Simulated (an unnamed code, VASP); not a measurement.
## Mg4Br: VASP beside the unnamed code

The input INCAR:

```
SYSTEM = Mg4Br
PREC     = Accurate       ! precision mode
ENCUT    = 840            ! plane-wave cutoff, eV
EDIFF    = 1E-6           ! SCF threshold, eV
ISMEAR   = 0              ! smearing method
SIGMA    = 0.1            ! smearing width, eV
LREAL    = .False.        ! projectors in reciprocal space
LASPH    = .True.         ! aspherical terms in the spheres
NELM     = 120            ! most SCF steps
ALGO     = Normal         ! electronic algorithm
ISIF     = 2              ! what is computed and relaxed
LWAVE    = .False.        ! write WAVECAR
LCHARG   = .False.        ! write CHGCAR
GGA      = PE             ! functional
NBANDS   = 32             ! bands
GGA_COMPAT= .False.
```

The input KPOINTS:

```
Automatic mesh
0
Gamma
  4 4 6
  0 0 0
```

POSCAR

```
Mg4Br
1.0
    4.2542784400      0.0000000000      0.0000000000
    0.0000000000      4.2542784400      0.0000000000
    0.0000000000      0.0000000000      3.4968921800
Mg Br
4 1
Direct
    0.8154992100      0.0000000000      0.5000000000
    0.1845007900      0.0000000000      0.5000000000
    0.0000000000      0.8154992100      0.5000000000
    0.0000000000      0.1845007900      0.5000000000
    0.5000000000      0.5000000000      0.5000000000
```

Input for the unnamed code:

```yaml
crystal:
  lattice:
    - [4.25427844, 0.0, 0.0]
    - [0.0, 4.25427844, 0.0]
    - [0.0, 0.0, 3.49689218]
  atoms:
    - { symbol: Mg, position: [0.81549921, 0.0, 0.5] }
    - { symbol: Mg, position: [0.18450079, 0.0, 0.5] }
    - { symbol: Mg, position: [0.0, 0.81549921, 0.5] }
    - { symbol: Mg, position: [0.0, 0.18450079, 0.5] }
    - { symbol: Br, position: [0.5, 0.5, 0.5] }
basis:
  ecutwfc: 420
kpoints:
  mp_grid: { grid: [4, 4, 6] }
hamiltonian:
  xc: pbe
scf:
  occupations: { method: gaussian, width: 0.1 }
  lower_state_search: "off"
output:
  forces: true
  stress: true
  eigenvalues: true
```

Alike in both runs: task single point; functional PBE; k mesh 4 × 4 × 6; occupations gaussian, width 0.1 eV; no spin polarisation.

|  | VASP | unnamed code |
| --- | --- | --- |
| version | VASP 6.6.1 | unnamed code |
| potentials or method | VASP PAW PBE potentials, release 64 (Mg_sv, Br) | scalar-relativistic, plane waves, PAW |
| plane-wave cutoff (eV) | 840 | 420 |
| valence electrons in the cell | 47 | 47 |

```tsv
	VASP	unnamed code	unnamed code less VASP
gap on the k mesh at the Fermi level (eV)	none	none	-
rms of the force components (eV/Å)	87.388	49.408	-37.9808
```

Atom by atom the forces differ by 37.981 eV/Å (rms over components). A gap of «none» marks a metal or a gap that the smearing closes. With one functional, cell and mesh, what is left measures potentials, basis and numerics.

The k mesh is coarse, so the values compare programs but aren't converged.

Cost of the runs:

- unnamed code: 10 s of wall time on 1 thread of an Arm Neoverse V1, started by `dft run input.yaml --threads 1 --pin off --max-ram 2048MiB --backend cpu --events-out ev --progress --plain --runs-dir out`.

Each time is that of a single run on a host shared with other jobs, which can slow it. A time includes anything else that the run computed. The unnamed code was a development build. These times show the scale of the cost.
